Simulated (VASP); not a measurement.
# CuO in VASP: a series of runs

Runs on CuO. Level: PBE. Tasks: single point.

All numbers are computed with VASP 6.6.1; they aren't measurements. Logs are shortened: lines on timing, memory, paths and dates and some standing lists are left out, and cuts for length are marked.

**1. The cell of the first run**

The typed cell holds 4 atoms: a = 2.818 Å, b = 2.818 Å, c = 5.132 Å, α = 90.00°, β = 90.00°, γ = 89.97°.

**2. Single point, PBE (10.19 Å³/atom)**

INCAR reads:

```
SYSTEM = CuO
PREC = Accurate
ENCUT = 600
EDIFF = 1E-6
ISMEAR = 0
SIGMA = 0.1
LREAL = .FALSE.
LASPH = .TRUE.
NELM = 120
ALGO = Normal
ISIF = 2
LWAVE = .FALSE.
LCHARG = .FALSE.
GGA = PE
NBANDS = 25
GGA_COMPAT = .FALSE.
```

KPOINTS reads:

```
Automatic mesh
0
G
  14 14 8
  0 0 0
```

POSCAR reads:

```
CuO
1.0
    1.9871796949     -1.9921772286      0.1557240333
    1.9871830469      1.9921739504      0.1557231980
   -0.4013597306      0.0000014103      5.1165744751
Cu O
2 2
Direct
    0.0000000000      0.5000000000      0.0000000000
    0.5000000000      0.0000000000      0.5000000000
    0.5000241366      0.4999758634      0.2500000000
    0.4999758634      0.5000241366      0.7500000000
```

Potentials or basis: VASP PAW PBE potentials, release 64 (Cu, O).

Command:

```sh
$ cat potpaw_PBE.64/Cu/POTCAR potpaw_PBE.64/O/POTCAR > POTCAR
$ mpirun -np 1 vasp_std > vasp.out
```

OUTCAR:

```text
SYSTEM = CuO
   PREC = Accurate
   ENCUT = 600
   EDIFF = 1E-6
   ISMEAR = 0
   LREAL = .FALSE.
   LASPH = .TRUE.
   NELM = 120
   ISIF = 2
   GGA = PE

 ion  position               nearest neighbor table
   1  0.000  0.500  0.000-   3 1.91   4 1.91   4 1.91   3 1.91
   2  0.500  0.000  0.500-   4 1.91   3 1.91   4 1.91   3 1.91
   3  0.500  0.500  0.250-   1 1.91   2 1.91   1 1.91   2 1.91
   4  0.500  0.500  0.750-   1 1.91   2 1.91   1 1.91   2 1.91

  LATTYP: Found a base centered monoclinic cell.
 ALAT       =     3.9865472004
 B/A-ratio  =     0.9994491420
 C/A-ratio  =     1.2874028618
 COS(beta)  =    -0.0000785042

  Lattice vectors:

 A1 = (   1.9871796949,  -1.9921772286,   0.1557240333)
 A2 = (   1.9871830469,   1.9921739504,   0.1557231980)
 A3 = (  -0.4013597306,   0.0000014103,   5.1165744751)

Analysis of symmetry for initial positions (statically):
=====================================================================
 Subroutine PRICEL returns:
 Original cell was already a primitive cell.

 Routine SETGRP: Setting up the symmetry group for a
 base centered monoclinic supercell.

 Subroutine GETGRP returns: Found  4 space group operations
 (whereof  2 operations were pure point group operations)
 out of a pool of  4 trial point group operations.

The static configuration has the point symmetry S_2 .
 The point group associated with its full space group is C_2h.

Analysis of symmetry for dynamics (positions and initial velocities):
=====================================================================
 Subroutine PRICEL returns:
 Original cell was already a primitive cell.

 Routine SETGRP: Setting up the symmetry group for a
 base centered monoclinic supercell.

 Subroutine GETGRP returns: Found  4 space group operations
 (whereof  2 operations were pure point group operations)
 out of a pool of  4 trial point group operations.

The dynamic configuration has the point symmetry S_2 .
 The point group associated with its full space group is C_2h.

 Subroutine INISYM returns: Found  4 space group operations
 (whereof  2 operations are pure point group operations),
 and found     1 'primitive' translations

----------------------------------------------------------------------------------------

                                     Primitive cell

  volume of cell :      40.7602

  direct lattice vectors                    reciprocal lattice vectors
     1.987179695 -1.992177229  0.155724033     0.250075211 -0.250982099  0.019616733
     1.987183047  1.992173950  0.155723198     0.250075633  0.250981686  0.019616627
    -0.401359731  0.000001410  5.116574475    -0.015222157  0.000000054  0.194249188

  length of vectors
     2.818138255  2.818138255  5.132292275     0.354844249  0.354844249  0.194844711

  position of ions in fractional coordinates (direct lattice)
     0.000000000  0.500000000  1.000000000
     0.500000000  1.000000000  0.500000000
     0.500024137  0.499975863  0.250000000
     0.499975863  0.500024137  0.750000000

  ion indices of the primitive-cell ions
   primitive index   ion index
                 1           1
                 2           2
                 3           3
                 4           4

----------------------------------------------------------------------------------------

 KPOINTS: Automatic mesh

Automatic generation of k-mesh.
 Grid dimensions read from file:
 generate k-points for:   14   14    8

 Generating k-lattice:

  Cartesian coordinates                     Fractional coordinates (reciprocal lattice)
     0.017862515 -0.017927293  0.001401195     0.071428571  0.000000000 -0.000000000
     0.017862545  0.017927263  0.001401188     0.000000000  0.071428571 -0.000000000
    -0.001902770  0.000000007  0.024281149     0.000000000 -0.000000000  0.125000000

  Length of vectors
     0.025346018  0.025346018  0.024355589

  Shift w.r.t. Gamma in fractional coordinates (k-lattice)
     0.000000000  0.000000000  0.000000000

 Subroutine IBZKPT returns following result:
 ===========================================

 Found    429 irreducible k-points:

 Following reciprocal coordinates:
            Coordinates               Weight
  0.000000  0.000000  0.000000      1.000000
  0.071429 -0.000000  0.000000      4.000000
  0.142857  0.000000  0.000000      4.000000
  0.214286  0.000000  0.000000      4.000000
  0.285714 -0.000000  0.000000      4.000000
  0.357143  0.000000  0.000000      4.000000
[... 16 lines left out ...]
  0.214286  0.142857  0.000000      4.000000
  0.285714  0.142857  0.000000      4.000000
 [... further k-points ...]
   k-points           NKPTS =    429   k-points in BZ     NKDIM =    429   number of bands    NBANDS=     25
   number of dos      NEDOS =    301   number of ions     NIONS =      4
   total plane-waves  NPLWV =  24192
   dimension x,y,z NGX =    24 NGY =   24 NGZ =   42
   dimension x,y,z NGXF=    48 NGYF=   48 NGZF=   84
   ions per type =               2   2
   NGX,Y,Z   is equivalent  to a cutoff of  14.16, 14.16, 13.60 a.u.
   NGXF,Y,Z  is equivalent  to a cutoff of  28.32, 28.32, 27.21 a.u.
 SYSTEM =  CuO
   PREC   = accura    normal or accurate (medium, high low for compatibility)
   ISTART =      0    job   : 0-new  1-cont  2-samecut
   ICHARG =      2    charge: 1-file 2-atom 10-const
   ISPIN  =      1    spin polarized calculation?
   LNONCOLLINEAR =      F non collinear calculations
   LSORBIT =      F    spin-orbit coupling
   LASPH  =      T    aspherical Exc in radial PAW
   ENCUT  =  600.0 eV  44.10 Ry    6.64 a.u.   5.63  5.63 10.25*2*pi/ulx,y,z
   NELM   =    120;   NELMIN=  2; NELMDL= -5     # of ELM steps
   EDIFF  = 0.1E-05   stopping-criterion for ELM
   LREAL  =      F    real-space projection
   EDIFFG = 0.1E-04   stopping-criterion for IOM
   NSW    =      0    number of steps for IOM
   IBRION =     -1    ionic relax: 0-MD 1-quasi-New 2-CG
   NFREE  =      0    steps in history (QN), initial steepest desc. (CG)
   ISIF   =      2    stress and relaxation
   ISYM   =      2    0-nonsym 1-usesym 2-fastsym
   POTIM  = 0.5000    time-step for ionic-motion
   TEBEG  =    0.0;   TEEND  =   0.0 temperature during run
   PSTRESS=    0.0 pullay stress
   NELECT =      34.0000    total number of electrons
   NUPDOWN=      -1.0000    fix difference up-down
   EMIN   =  10.00;   EMAX   =-10.00  energy-range for DOS
   EFERMI =   0.00;   METHOD = LEGACY
   ISMEAR =     0;   SIGMA  =   0.10  broadening in eV -4-tet -1-fermi 0-gaus
   EFERMI_NEDOS =   21; number of points for ismear=-14 and -15
   IALGO  =     38    algorithm
   IMIX   =      4    mixing-type and parameters
     AMIX     =   0.40;   BMIX     =  1.00
     AMIX_MAG =   1.60;   BMIX_MAG =  1.00
  volume/ion in A,a.u.               =      10.19        68.77
  Fermi-wavevector in a.u.,A,eV,Ry     =   1.541070  2.912201 32.312452  2.374898
  Thomas-Fermi vector in A             =   2.647068
   LORBIT       =      0    0 simple, 1 ext, 2 COOP (PROOUT), +10 PAW based schemes
   GGA     = PE    functional components
   LHFCALC =     F    Hartree Fock is set to
   AEXX    =    0.0000 exact exchange contribution
   IVDW    =     0    specifies the selected vdW correction
   LEPSILON=     F    determine dielectric tensor
   LRPA    =     F    only Hartree local field effects (RPA)
 non-spin polarized calculation
 Gauss-broadening in eV      SIGMA  =   0.10
  energy-cutoff  :      600.00
  volume of cell :       40.76
 maximum number of plane-waves:      1380
   NGX = 11   NGY = 11   NGZ = 21

 number of electron      34.0000023 magnetization

 Free energy of the ion-electron system (eV)
  ---------------------------------------------------
  ext. energy  EPLUGINS =         0.00000000
  ---------------------------------------------------
  free energy    TOTEN  =       -19.53933844 eV

  energy without entropy =      -19.52686183  energy(sigma->0) =      -19.53310014

 E-fermi :   5.9716     XC(G=0): -11.8017

 val. band max:        5.9711928877   @ k =   0.2857   0.1429   0.5000
 cond. band min:       5.9758555111   @ k =  -0.0714   0.4286   0.1250
 fundamental gap:      0.0046626235
 Fermi energy:         5.9715623728

 k-point     1 :       0.0000    0.0000    0.0000
  band No.  band energies     occupation
      1     -14.5202      2.00000
      2     -13.1228      2.00000
      3      -2.9352      2.00000
      4       0.0855      2.00000
      5       0.0867      2.00000
      6       1.7751      2.00000
[... 17 lines left out ...]
     24      21.1881      0.00000
     25      21.3792      0.00000

 k-point     2 :       0.0714   -0.0000    0.0000
  band No.  band energies     occupation
      1     -14.4868      2.00000
      2     -13.1116      2.00000
      3      -2.8814      2.00000
      4       0.0412      2.00000
      5       0.1018      2.00000
      6       1.5221      2.00000
[... 17 lines left out ...]
     24      21.2978      0.00000
     25      21.4318      0.00000

 k-point     3 :       0.1429    0.0000    0.0000
  band No.  band energies     occupation
      1     -14.3913      2.00000
      2     -13.0800      2.00000
      3      -2.7271      2.00000
      4      -0.0691      2.00000
      5       0.1464      2.00000
      6       0.8568      2.00000
[... 17 lines left out ...]
     24      21.5120      0.00000
     25      21.5909      0.00000

 k-point     4 :       0.2143    0.0000    0.0000
  band No.  band energies     occupation
      1     -14.2484      2.00000
      2     -13.0337      2.00000
      3      -2.4948      2.00000
      4      -0.1940      2.00000
      5       0.0764      2.00000
      6       0.2123      2.00000
[... 17 lines left out ...]
     24      21.4408      0.00000
     25      21.8256      0.00000
[... 477 lines left out ...]
 k-point    22 :       0.1429    0.1429    0.0000
  band No.  band energies     occupation
      1     -14.2645      2.00000
      2     -13.0392      2.00000
      3      -2.5180      2.00000
      4      -0.0592      2.00000
      5       0.0512      2.00000
      6       0.7497      2.00000
[... 17 lines left out ...]
     24      19.3600      0.00000
     25      21.8239      0.00000

 k-point    23 :       0.2143    0.1429    0.0000
  band No.  band energies     occupation
      1     -14.1242      2.00000
      2     -12.9953      2.00000
      3      -2.2841      2.00000
      4      -0.1467      2.00000
      5       0.0918      2.00000
      6       0.1153      2.00000
[... 17 lines left out ...]
     24      19.3299      0.00000
     25      21.8877      0.00000

 k-point    24 :       0.2857    0.1429    0.0000
  band No.  band energies     occupation
      1     -13.9611      2.00000
      2     -12.9458      2.00000
      3      -2.0091      2.00000
      4      -0.5949      2.00000
      5      -0.2172      2.00000
      6       0.1553      2.00000
[... 17 lines left out ...]
     24      19.6915      0.00000
     25      21.5693      0.00000

 [... further k-points ...]

------------------------ aborting loop because EDIFF is reached ----------------------------------------

  FORCE on cell =-STRESS in cart. coord.  units (eV):
  Direction    XX          YY          ZZ          XY          YZ          ZX
  --------------------------------------------------------------------------------------
  -------------------------------------------------------------------------------------
  Total        4.0764701      4.0740605      4.2636192     -0.0000000      0.0000001     -0.0148254
  in kB      160.2355729    160.1408604    167.5919255     -0.0000002      0.0000021     -0.5827501
  external PRESSURE =     162.6561196 kB  Pullay stress =       0.0000000 kB

 VOLUME and BASIS-vectors are now :
 -----------------------------------------------------------------------------
  energy-cutoff  :      600.00
  volume of cell :       40.76
      direct lattice vectors                 reciprocal lattice vectors
     1.987179695 -1.992177229  0.155724033     0.250075211 -0.250982099  0.019616733
     1.987183047  1.992173950  0.155723198     0.250075633  0.250981686  0.019616627
    -0.401359731  0.000001410  5.116574475    -0.015222157  0.000000054  0.194249188

 POSITION                                       TOTAL-FORCE (eV/Angst)
 -----------------------------------------------------------------------------------
      0.99359      0.99609      0.07786        -0.000000      0.000000      0.000000
      0.79291     -0.99609      2.63615        -0.000000      0.000000      0.000000
      1.88684     -0.00010      1.43487        -0.000000     -0.000044      0.000000
      1.68616      0.00010      3.99315         0.000000      0.000044     -0.000000
 -----------------------------------------------------------------------------------
    total drift:                                0.000000      0.000000     -0.000000

  FREE ENERGIE OF THE ION-ELECTRON SYSTEM (eV)
  ---------------------------------------------------
  free  energy   TOTEN  =       -19.5393384443 eV

  energy  without entropy=      -19.5268618328  energy(sigma->0) =      -19.53310014
```

Run time: 10 min. Hardware: 1 thread of Oxide Virtual Turin-like, shared host; peak memory 0.48 GiB.

What came out:

```yaml
Free_energy: -19.5393 eV
Pressure: 16.3 GPa
Band_gap_on_the_k_mesh: zero (bands 17 and 18 overlap by 1.16 eV)
```

Stress tensor (GPa, compression positive):
```
16.02  0.00 -0.06
 0.00 16.01  0.00
-0.06  0.00 16.76
```

Caveat: the cell stands under pressure; semilocal functionals often make such compounds metallic where correlation or magnetic order opens a gap, which also shifts bond lengths. With open d or f shells a metallic result of PBE can be an artefact of self-interaction; +U or a hybrid may open a gap.

**3. Single point, PBE (10.53 Å³/atom)**

This run uses another cell than the first one, of 10.53 Å³/atom.

INCAR reads:

```
SYSTEM = CuO
PREC = Accurate ; ENCUT = 600
EDIFF = 1E-6 ; ISMEAR = 0
SIGMA = 0.1 ; LREAL = .False.
LASPH = .True. ; NELM = 120
ALGO = Normal ; ISIF = 2
LWAVE = .False. ; LCHARG = .True.
GGA = PE ; LELF = .True.
LVHAR = .True. ; NBANDS = 25
GGA_COMPAT = .False.
```

KPOINTS reads:

```
regular mesh
0
Gamma
  14 14 8
  0 0 0
```

POSCAR reads:

```
CuO
1.0
    2.0193860159     -2.0246131411      0.1582590644
    2.0193894224      2.0246098097      0.1582582155
   -0.4014206601      0.0000014105      5.1176365319
Cu O
2 2
Direct
    0.0000000000      0.5000000000      0.0000000000
    0.5000000000      0.0000000000      0.5000000000
    0.5000207415      0.4999792585      0.2500000000
    0.4999792585      0.5000207415      0.7500000000
```

Potentials or basis: VASP PAW PBE potentials, release 64 (Cu, O).

Command:

```sh
$ cat potpaw_PBE.64/Cu/POTCAR potpaw_PBE.64/O/POTCAR > POTCAR
$ mpirun -np 1 vasp_std > vasp.out
```

Run time: 13 min. Hardware: 1 thread of Oxide Virtual Turin-like, shared host; peak memory 0.5 GiB.

The run converged. Its results:

* Free energy: -19.6507 eV
* Pressure: 10.3 GPa
* Band gap on the k mesh: zero (bands 17 and 18 overlap by 1.15 eV)

Stress tensor (GPa, compression positive):
```
10.05  0.00 -0.05
 0.00 10.05  0.00
-0.05  0.00 10.68
```

Levels at points of the mesh, in eV from the Fermi level:
```
           k point  band 13  band 14  band 15  band 16  band 17  band 18  band 19  band 20  band 21  band 22
(0.00, 0.00, 0.00)    -2.57    -2.53    -2.44    -2.12     0.67     0.67     1.54     6.20     7.44    13.70
(0.50, 0.00, 0.00)    -2.39    -2.04    -1.68    -1.60     0.21     0.44     3.49     6.08     6.73    11.21
(0.50, 0.50, 0.00)    -2.47    -2.47    -1.65    -1.25    -1.25     1.19     2.04     7.14    10.13    10.13
(0.00, 0.00, 0.50)    -2.48    -2.48    -1.64    -1.64     0.07     0.07     3.63     3.63    11.71    11.71
(0.50, 0.00, 0.50)    -2.55    -2.52    -2.14    -1.93    -0.13     0.68     4.22     6.04     8.43     9.24
(0.50, 0.50, 0.50)    -2.10    -2.10    -1.49    -1.49    -0.49    -0.49     3.93     3.93    11.03    11.03
```

Caveat: the cell stands under pressure; semilocal functionals often make such compounds metallic where correlation or magnetic order opens a gap, which also shifts bond lengths.

**4. Single point, PBE (10.86 Å³/atom)**

This run uses another cell than the first one, of 10.86 Å³/atom.

INCAR reads:

```
SYSTEM = CuO
PREC = Accurate
ENCUT = 600
EDIFF = 1E-6
ISMEAR = 0
SIGMA = 0.1
LREAL = .False.
LASPH = .True.
NELM = 120
ALGO = Normal
ISIF = 2
LWAVE = .False.
LCHARG = .True.
GGA = PE
LELF = .True.
LVHAR = .True.
NBANDS = 25
GGA_COMPAT = .False.
```

KPOINTS reads:

```
Automatic mesh
0
Gamma
  14 14 8
  0 0 0
```

POSCAR reads:

```
CuO
1.0
    2.0502057951     -2.0554200994      0.1606683345
    2.0502066810      2.0554143423      0.1606699202
   -0.4019072273      0.0000047142      5.1236227822
Cu O
2 2
Direct
    0.0000000000      0.5000000000      0.0000000000
    0.5000000000      0.0000000000      0.5000000000
    0.5000214411      0.4999793191      0.2500000180
    0.4999785589      0.5000206809      0.7499999820
```

Command:

```sh
$ cat potpaw_PBE.64/Cu/POTCAR potpaw_PBE.64/O/POTCAR > POTCAR
$ mpirun -np 1 vasp_std > vasp.out
```

It took 13 min on 1 thread of Oxide Virtual Turin-like, shared host; peak memory 0.51 GiB.

Results (log left out):

```
Free energy            : -19.7155 eV
Pressure               : 5.1 GPa
Band gap on the k mesh : zero (bands 17 and 18 overlap by 1.17 eV)
```

Stress tensor (GPa, compression positive):
```
 4.90  0.00 -0.04
 0.00  4.90  0.00
-0.04  0.00  5.44
```

Levels at points of the mesh, in eV from the Fermi level:
| k point | band 14 | band 15 | band 16 | band 17 | band 18 | band 19 | band 20 | band 21 |
| --- | --- | --- | --- | --- | --- | --- | --- | --- |
| (0.00, 0.00, 0.00) | -2.45 | -2.36 | -2.00 | 0.66 | 0.66 | 1.45 | 6.13 | 7.35 |
| (0.50, 0.00, 0.00) | -1.96 | -1.63 | -1.55 | 0.21 | 0.45 | 3.62 | 5.94 | 6.57 |
| (0.50, 0.50, 0.00) | -2.41 | -1.64 | -1.23 | -1.23 | 1.14 | 2.09 | 7.17 | 9.95 |
| (0.00, 0.00, 0.50) | -2.37 | -1.60 | -1.60 | 0.09 | 0.09 | 3.53 | 3.53 | 11.67 |
| (0.50, 0.00, 0.50) | -2.43 | -2.08 | -1.88 | -0.16 | 0.67 | 4.28 | 5.93 | 8.34 |
| (0.50, 0.50, 0.50) | -1.99 | -1.46 | -1.46 | -0.51 | -0.51 | 3.97 | 3.97 | 10.69 |

Caveat: the cell stands under pressure; semilocal functionals often make such compounds metallic where correlation or magnetic order opens a gap, which also shifts bond lengths. With open d or f shells a metallic result of PBE can be an artefact of self-interaction; +U or a hybrid may open a gap.

**5. The runs side by side**

| cell | gap on the mesh (eV) | pressure (GPa) |
| --- | --- | --- |
| a = 2.818, b = 2.818, c = 5.132 Å, 4 atoms | none | 16.3 |
| a = 2.864, b = 2.864, c = 5.133 Å, 4 atoms | none | 10.3 |
| a = 2.908, b = 2.908, c = 5.139 Å, 4 atoms | none | 5.1 |

Alike in all rows: task single point; level PBE; potentials or basis VASP PAW PBE potentials, release 64 (Cu, O); no spin polarisation; k mesh 14 × 14 × 8; cutoff (eV) 600; smearing gaussian 0.1 eV.

Caveats: the cell stands under pressure; semilocal functionals often make such compounds metallic where correlation or magnetic order opens a gap, which also shifts bond lengths.

Total energies depend on the potentials used, so only differences within one code and one set of settings carry meaning.
